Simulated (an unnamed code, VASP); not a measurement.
**AsP in VASP and in the unnamed code**

```
CELL_PARAMETERS angstrom
3.52200 0.00000 0.00000
-1.76100 3.05014 0.00000
0.00000 0.00000 28.00000
ATOMIC_POSITIONS crystal
P 0.33333 0.66667 0.53039
As 0.66667 0.33333 0.46961
```

Alike in both runs: task single point; functional PBE; dispersion D3(BJ); k mesh 9 × 9 × 1; occupations gaussian, width 0.02 eV; no spin polarisation.

|  | VASP | unnamed code |
| --- | --- | --- |
| version | VASP 6.6.1 | unnamed code |
| potentials or method | VASP PAW PBE potentials, release 64 (P, As) | scalar-relativistic, plane waves, PAW |
| plane-wave cutoff (eV) | 400 | 420 |
| valence electrons in the cell | 10 | 20 |

The unnamed code gave:

- gap on the k mesh at the Fermi level (eV): none
- least direct gap on the mesh (eV): 1.54
- rms of the force components (eV/Å): 2.254

Problem. What did VASP give for the same quantities?

Solution. gap on the k mesh at the Fermi level (eV): none; least direct gap on the mesh (eV): 1.55; rms of the force components (eV/Å): 2.254.

Atom by atom the forces differ by 0.000 eV/Å (rms over components). A gap of «none» marks a metal or a gap that the smearing closes. VASP's potentials hold 10 valence electrons a cell and the unnamed code's 20, so a difference there can come from the potentials and not from the codes.

A gap of «none» marks a metal or a gap under the smearing width.

Cost of the runs:

|  | VASP | unnamed code |
| --- | --- | --- |
| wall time | not given | 3.5 s |
| run on | 1 core | 1 thread |
| processor | Intel Xeon Platinum 8488C (Sapphire Rapids) | Intel Xeon Platinum 8559C (Emerald Rapids) |
| launch command | `mpirun -np 1 vasp_std > vasp.out` | `dft run input.yaml --threads 1 --pin off --max-ram 3072MiB --backend cpu --events-out ev --progress --plain --runs-dir out` |

Each time is that of a single run on a shared host, so it is rough. A time includes anything else that the run computed. The unnamed code was a development build. These times show the scale of the cost.
